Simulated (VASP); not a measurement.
# Nb2AlB5 (P-3m1) in VASP: single point with PBE

Aim: the single point of Nb2AlB5 with PBE.

All numbers are computed with VASP 6.6.1; they aren't measurements. Logs are shortened: lines on timing, memory, paths and dates and some standing lists are left out, and cuts for length are marked.

**1. The cell of the first run**

Symmetry: P-3m1, No. 164, trigonal system. The conventional cell has a = 3.992 Å, b = 3.992 Å, c = 7.344 Å, α = 90.00°, β = 90.00°, γ = 120.00°. Al (site symmetry -3m) has 2 B at 2.02 Å within 2.7 Å. Nb (site symmetry 3m) has 10 B at 2.26 to 2.61 Å within 3.0 Å. B (site symmetry 3m) has 4 Nb at 2.26 to 2.31 Å and 9 B at 2.38 to 3.10 Å within 3.2 Å. B (site symmetry -3m) has 2 B at 1.65 Å within 2.2 Å. Within 2.2 Å of B (site symmetry 3m) lie 1 B at 1.65 Å and 1 Al at 2.02 Å.

The cell was generated, and may not be a known phase.

**2. Single point, PBE**

The input, INCAR:

```
SYSTEM = Nb2AlB5
PREC     = Accurate       ! precision mode
ENCUT    = 500            ! plane-wave cutoff, eV
EDIFF    = 1E-6           ! SCF threshold, eV
ISMEAR   = 0              ! smearing method
SIGMA    = 0.2            ! smearing width, eV
LREAL    = .FALSE.        ! projectors in reciprocal space
LASPH    = .TRUE.         ! aspherical terms in the spheres
NELM     = 120            ! most SCF steps
ALGO     = Normal         ! electronic algorithm
ISIF     = 2              ! what is computed and relaxed
LWAVE    = .FALSE.        ! write WAVECAR
LCHARG   = .FALSE.        ! write CHGCAR
GGA      = PE             ! functional
NBANDS   = 32             ! bands
GGA_COMPAT= .FALSE.
```

The input, KPOINTS:

```
Automatic mesh
0
G
  4 4 3
  0 0 0
```

The input, POSCAR:

```
Nb2AlB5
1.0
    3.9922230586      0.0000000027      0.0000000000
   -1.9961115316      3.4573665850      0.0000000000
    0.0000000000      0.0000000000      7.3443485921
Al Nb B
1 2 5
Direct
    0.0000000000      0.0000000000      0.0000000000
    0.3333333333      0.6666666667      0.6669809921
    0.6666666667      0.3333333333      0.3330190079
    0.3333333333      0.6666666667      0.3586110535
    0.6666666667      0.3333333333      0.6413889465
    0.0000000000      0.0000000000      0.5000000000
    0.0000000000      0.0000000000      0.7246810126
    0.0000000000      0.0000000000      0.2753189874
```

Potentials or basis: VASP PAW PBE potentials, release 64 (Al, Nb_sv, B).

Command:

```
$ cat potpaw_PBE.64/Al/POTCAR potpaw_PBE.64/Nb_sv/POTCAR potpaw_PBE.64/B/POTCAR > POTCAR
$ mpirun -np 1 vasp_std > vasp.out
```

OUTCAR:

```text
SYSTEM = Nb2AlB5
   PREC = Accurate
   ENCUT = 500
   EDIFF = 1E-6
   ISMEAR = 0
   LREAL = .FALSE.
   LASPH = .TRUE.
   NELM = 120
   ISIF = 2
   GGA = PE

 ion  position               nearest neighbor table
   1  0.000  0.000  0.000-   7 2.02   8 2.02
   2  0.333  0.667  0.667-   4 2.26   5 2.31   5 2.31   5 2.31   7 2.34   7 2.34   7 2.34
   3  0.667  0.333  0.333-   5 2.26   4 2.31   4 2.31   4 2.31   8 2.34   8 2.34   8 2.34
   4  0.333  0.667  0.359-   2 2.26   3 2.31   3 2.31   3 2.31
   5  0.667  0.333  0.641-   3 2.26   2 2.31   2 2.31   2 2.31
   6  0.000  0.000  0.500-   7 1.65   8 1.65
   7  0.000  0.000  0.725-   6 1.65   1 2.02   2 2.34   2 2.34   2 2.34
   8  0.000  0.000  0.275-   6 1.65   1 2.02   3 2.34   3 2.34   3 2.34

  LATTYP: Found a hexagonal cell.
 ALAT       =     3.9922230586
 C/A-ratio  =     1.8396638876

  Lattice vectors:

 A1 = (   3.9922230586,   0.0000000027,   0.0000000000)
 A2 = (  -1.9961115316,   3.4573665850,   0.0000000000)
 A3 = (   0.0000000000,   0.0000000000,   7.3443485921)

Analysis of symmetry for initial positions (statically):
=====================================================================
 Subroutine PRICEL returns:
 Original cell was already a primitive cell.

 Routine SETGRP: Setting up the symmetry group for a
 hexagonal supercell.

 Subroutine GETGRP returns: Found 12 space group operations
 (whereof 12 operations were pure point group operations)
 out of a pool of 24 trial point group operations.

The static configuration has the point symmetry D_3d.

Analysis of symmetry for dynamics (positions and initial velocities):
=====================================================================
 Subroutine PRICEL returns:
 Original cell was already a primitive cell.

 Routine SETGRP: Setting up the symmetry group for a
 hexagonal supercell.

 Subroutine GETGRP returns: Found 12 space group operations
 (whereof 12 operations were pure point group operations)
 out of a pool of 24 trial point group operations.

The dynamic configuration has the point symmetry D_3d.

 Subroutine INISYM returns: Found 12 space group operations
 (whereof 12 operations are pure point group operations),
 and found     1 'primitive' translations

----------------------------------------------------------------------------------------

                                     Primitive cell

  volume of cell :     101.3709

  direct lattice vectors                    reciprocal lattice vectors
     3.992223059  0.000000003  0.000000000     0.250487006  0.144618740  0.000000000
    -1.996111532  3.457366585  0.000000000    -0.000000000  0.289237480  0.000000000
     0.000000000  0.000000000  7.344348592     0.000000000  0.000000000  0.136159114

  length of vectors
     3.992223059  3.992223059  7.344348592     0.289237480  0.289237480  0.136159114

  position of ions in fractional coordinates (direct lattice)
     0.000000000  0.000000000  0.000000000
     0.333333333  0.666666667  0.666980992
     0.666666667  0.333333333  0.333019008
     0.333333333  0.666666667  0.358611053
     0.666666667  0.333333333  0.641388947
     0.000000000  0.000000000  0.500000000
     0.000000000  0.000000000  0.724681013
     0.000000000  0.000000000  0.275318987

  ion indices of the primitive-cell ions
   primitive index   ion index
                 1           1
                 2           2
                 3           3
                 4           4
                 5           5
                 6           6
                 7           7
                 8           8

----------------------------------------------------------------------------------------

 KPOINTS: Automatic mesh

Automatic generation of k-mesh.
 Grid dimensions read from file:
 generate k-points for:    4    4    3

 Generating k-lattice:

  Cartesian coordinates                     Fractional coordinates (reciprocal lattice)
     0.062621751  0.036154685  0.000000000     0.250000000  0.000000000  0.000000000
    -0.000000000  0.072309370  0.000000000     0.000000000  0.250000000  0.000000000
     0.000000000  0.000000000  0.045386371     0.000000000  0.000000000  0.333333333

  Length of vectors
     0.072309370  0.072309370  0.045386371

  Shift w.r.t. Gamma in fractional coordinates (k-lattice)
     0.000000000  0.000000000  0.000000000

 Subroutine IBZKPT returns following result:
 ===========================================

 Found      9 irreducible k-points:

 Following reciprocal coordinates:
            Coordinates               Weight
  0.000000  0.000000  0.000000      1.000000
  0.250000 -0.000000  0.000000      6.000000
  0.500000 -0.000000  0.000000      3.000000
  0.250000  0.250000  0.000000      6.000000
  0.000000  0.000000  0.333333      2.000000
  0.250000 -0.000000  0.333333      6.000000
 -0.000000  0.250000  0.333333      6.000000
  0.500000 -0.000000  0.333333      6.000000
  0.250000  0.250000  0.333333     12.000000
   k-points           NKPTS =      9   k-points in BZ     NKDIM =      9   number of bands    NBANDS=     32
   number of dos      NEDOS =    301   number of ions     NIONS =      8
   total plane-waves  NPLWV =  48600
   dimension x,y,z NGX =    30 NGY =   30 NGZ =   54
   dimension x,y,z NGXF=    60 NGYF=   60 NGZF=  108
   ions per type =               1   2   5
   NGX,Y,Z   is equivalent  to a cutoff of  12.49, 12.49, 12.22 a.u.
   NGXF,Y,Z  is equivalent  to a cutoff of  24.99, 24.99, 24.45 a.u.
 SYSTEM =  Nb2AlB5
   PREC   = accura    normal or accurate (medium, high low for compatibility)
   ISTART =      0    job   : 0-new  1-cont  2-samecut
   ICHARG =      2    charge: 1-file 2-atom 10-const
   ISPIN  =      1    spin polarized calculation?
   LNONCOLLINEAR =      F non collinear calculations
   LSORBIT =      F    spin-orbit coupling
   LASPH  =      T    aspherical Exc in radial PAW
   ENCUT  =  500.0 eV  36.75 Ry    6.06 a.u.   7.28  7.28 13.39*2*pi/ulx,y,z
   NELM   =    120;   NELMIN=  2; NELMDL= -5     # of ELM steps
   EDIFF  = 0.1E-05   stopping-criterion for ELM
   LREAL  =      F    real-space projection
   EDIFFG = 0.1E-04   stopping-criterion for IOM
   NSW    =      0    number of steps for IOM
   IBRION =     -1    ionic relax: 0-MD 1-quasi-New 2-CG
   NFREE  =      0    steps in history (QN), initial steepest desc. (CG)
   ISIF   =      2    stress and relaxation
   ISYM   =      2    0-nonsym 1-usesym 2-fastsym
   POTIM  = 0.5000    time-step for ionic-motion
   TEBEG  =    0.0;   TEEND  =   0.0 temperature during run
   PSTRESS=    0.0 pullay stress
   NELECT =      44.0000    total number of electrons
   NUPDOWN=      -1.0000    fix difference up-down
   EMIN   =  10.00;   EMAX   =-10.00  energy-range for DOS
   EFERMI =   0.00;   METHOD = LEGACY
   ISMEAR =     0;   SIGMA  =   0.20  broadening in eV -4-tet -1-fermi 0-gaus
   EFERMI_NEDOS =   21; number of points for ismear=-14 and -15
   IALGO  =     38    algorithm
   IMIX   =      4    mixing-type and parameters
     AMIX     =   0.40;   BMIX     =  1.00
     AMIX_MAG =   1.60;   BMIX_MAG =  1.00
  volume/ion in A,a.u.               =      12.67        85.51
  Fermi-wavevector in a.u.,A,eV,Ry     =   1.239523  2.342359 20.904222  1.536417
  Thomas-Fermi vector in A             =   2.374002
   LORBIT       =      0    0 simple, 1 ext, 2 COOP (PROOUT), +10 PAW based schemes
   GGA     = PE    functional components
   LHFCALC =     F    Hartree Fock is set to
   AEXX    =    0.0000 exact exchange contribution
   IVDW    =     0    specifies the selected vdW correction
   LEPSILON=     F    determine dielectric tensor
   LRPA    =     F    only Hartree local field effects (RPA)
 non-spin polarized calculation
 Gauss-broadening in eV      SIGMA  =   0.20
  energy-cutoff  :      500.00
  volume of cell :      101.37
 maximum number of plane-waves:      2601
 NGX is ok and might be reduce to    30

 number of electron      43.9999997 magnetization

 Free energy of the ion-electron system (eV)
  ---------------------------------------------------
  ext. energy  EPLUGINS =         0.00000000
  ---------------------------------------------------
  free energy    TOTEN  =       -51.95674728 eV

  energy without entropy =      -51.88446393  energy(sigma->0) =      -51.92060561

 E-fermi :   7.4359     XC(G=0): -10.9937

 val. band max:        7.4066256416   @ k =   0.0000   0.0000   0.0000
 cond. band min:       7.4455983869   @ k =   0.0000   0.0000   0.3333
 fundamental gap:      0.0389727452
 Fermi energy:         7.4358521263

 k-point     1 :       0.0000    0.0000    0.0000
  band No.  band energies     occupation
      1     -47.2876      2.00000
      2     -47.2617      2.00000
      3     -23.5361      2.00000
      4     -23.4627      2.00000
      5     -23.4627      2.00000
      6     -23.4053      2.00000
[... 24 lines left out ...]
     31      11.8779      0.00000
     32      12.0669      0.00000

 k-point     2 :       0.2500   -0.0000    0.0000
  band No.  band energies     occupation
      1     -47.2825      2.00000
      2     -47.2632      2.00000
      3     -23.5432      2.00000
      4     -23.5195      2.00000
      5     -23.4839      2.00000
      6     -23.4192      2.00000
[... 24 lines left out ...]
     31      12.1628      0.00000
     32      12.1643      0.00000

 k-point     3 :       0.5000   -0.0000    0.0000
  band No.  band energies     occupation
      1     -47.2754      2.00000
      2     -47.2667      2.00000
      3     -23.5804      2.00000
      4     -23.5559      2.00000
      5     -23.5035      2.00000
      6     -23.4148      2.00000
[... 24 lines left out ...]
     31      11.9480      0.00000
     32      12.4193      0.00000

 k-point     4 :       0.2500    0.2500    0.0000
  band No.  band energies     occupation
      1     -47.2754      2.00000
      2     -47.2667      2.00000
      3     -23.5611      2.00000
      4     -23.5480      2.00000
      5     -23.5239      2.00000
      6     -23.4360      2.00000
[... 24 lines left out ...]
     31      11.6900      0.00000
     32      12.7845      0.00000

 k-point     5 :       0.0000    0.0000    0.3333
  band No.  band energies     occupation
      1     -47.2876      2.00000
      2     -47.2617      2.00000
      3     -23.5355      2.00000
      4     -23.4627      2.00000
      5     -23.4627      2.00000
      6     -23.4053      2.00000
[... 24 lines left out ...]
     31      12.4552      0.00000
     32      12.4552      0.00000

 k-point     6 :       0.2500   -0.0000    0.3333
  band No.  band energies     occupation
      1     -47.2825      2.00000
      2     -47.2632      2.00000
      3     -23.5430      2.00000
      4     -23.5197      2.00000
      5     -23.4839      2.00000
      6     -23.4189      2.00000
[... 24 lines left out ...]
     31      11.7561      0.00000
     32      12.1857      0.00000

 k-point     7 :      -0.0000    0.2500    0.3333
  band No.  band energies     occupation
      1     -47.2825      2.00000
      2     -47.2632      2.00000
      3     -23.5431      2.00000
      4     -23.5195      2.00000
      5     -23.4839      2.00000
      6     -23.4190      2.00000
[... 24 lines left out ...]
     31      12.0500      0.00000
     32      12.1346      0.00000

 k-point     8 :       0.5000   -0.0000    0.3333
  band No.  band energies     occupation
      1     -47.2754      2.00000
      2     -47.2667      2.00000
      3     -23.5805      2.00000
      4     -23.5561      2.00000
      5     -23.5034      2.00000
      6     -23.4149      2.00000
[... 24 lines left out ...]
     31      11.8381      0.00000
     32      11.9518      0.00000

 k-point     9 :       0.2500    0.2500    0.3333
  band No.  band energies     occupation
      1     -47.2754      2.00000
      2     -47.2667      2.00000
      3     -23.5611      2.00000
      4     -23.5482      2.00000
      5     -23.5239      2.00000
      6     -23.4361      2.00000
[... 24 lines left out ...]
     31      11.7571      0.00000
     32      11.9912      0.00000

------------------------ aborting loop because EDIFF is reached ----------------------------------------

  FORCE on cell =-STRESS in cart. coord.  units (eV):
  Direction    XX          YY          ZZ          XY          YZ          ZX
  --------------------------------------------------------------------------------------
  -------------------------------------------------------------------------------------
  Total       -0.1827366     -0.1827366      0.2080328     -0.0000000      0.0000000     -0.0000000
  in kB       -2.8881685     -2.8881685      3.2879783     -0.0000000      0.0000000     -0.0000000
  external PRESSURE =      -0.8294529 kB  Pullay stress =       0.0000000 kB

 VOLUME and BASIS-vectors are now :
 -----------------------------------------------------------------------------
  energy-cutoff  :      500.00
  volume of cell :      101.37
      direct lattice vectors                 reciprocal lattice vectors
     3.992223059  0.000000003  0.000000000     0.250487006  0.144618740  0.000000000
    -1.996111532  3.457366585  0.000000000    -0.000000000  0.289237480  0.000000000
     0.000000000  0.000000000  7.344348592     0.000000000  0.000000000  0.136159114

 POSITION                                       TOTAL-FORCE (eV/Angst)
 -----------------------------------------------------------------------------------
      0.00000      0.00000      0.00000        -0.000000      0.000000      0.000000
     -0.00000      2.30491      4.89854         0.000000     -0.000000     -0.010976
      1.99611      1.15246      2.44581         0.000000     -0.000000      0.010976
     -0.00000      2.30491      2.63376        -0.000000      0.000000     -0.004615
      1.99611      1.15246      4.71058        -0.000000      0.000000      0.004615
      0.00000      0.00000      3.67217        -0.000000      0.000000      0.000000
      0.00000      0.00000      5.32231        -0.000000      0.000000      0.021805
      0.00000      0.00000      2.02204         0.000000      0.000000     -0.021805
 -----------------------------------------------------------------------------------
    total drift:                                0.000000      0.000000      0.000000

  FREE ENERGIE OF THE ION-ELECTRON SYSTEM (eV)
  ---------------------------------------------------
  free  energy   TOTEN  =       -51.9567472788 eV

  energy  without entropy=      -51.8844639316  energy(sigma->0) =      -51.92060561
```

Run time: 66 s. Hardware: 1 thread of Intel Xeon 8481C, shared host; peak memory 0.21 GiB.

What came out:

* Free energy: -51.9567 eV
* Pressure: -0.1 GPa
* Largest force: 0.022 eV/Å
* Band gap on the k mesh: zero (bands 22 and 23 overlap by 0.86 eV)

Forces in eV/Å, atoms in the order of the input:
```
Al   0.000  0.000  0.000
Nb   0.000  0.000 -0.011
Nb   0.000  0.000  0.011
B    0.000  0.000 -0.005
B    0.000  0.000  0.005
B    0.000  0.000  0.000
B    0.000  0.000  0.022
B    0.000  0.000 -0.022
```

Caveat: the k points lie up to 0.45 Å⁻¹ apart, too coarse for converged energies and pressures of a metal.

The gap in the log of VASP goes by the Fermi energy; the results here count the filled bands.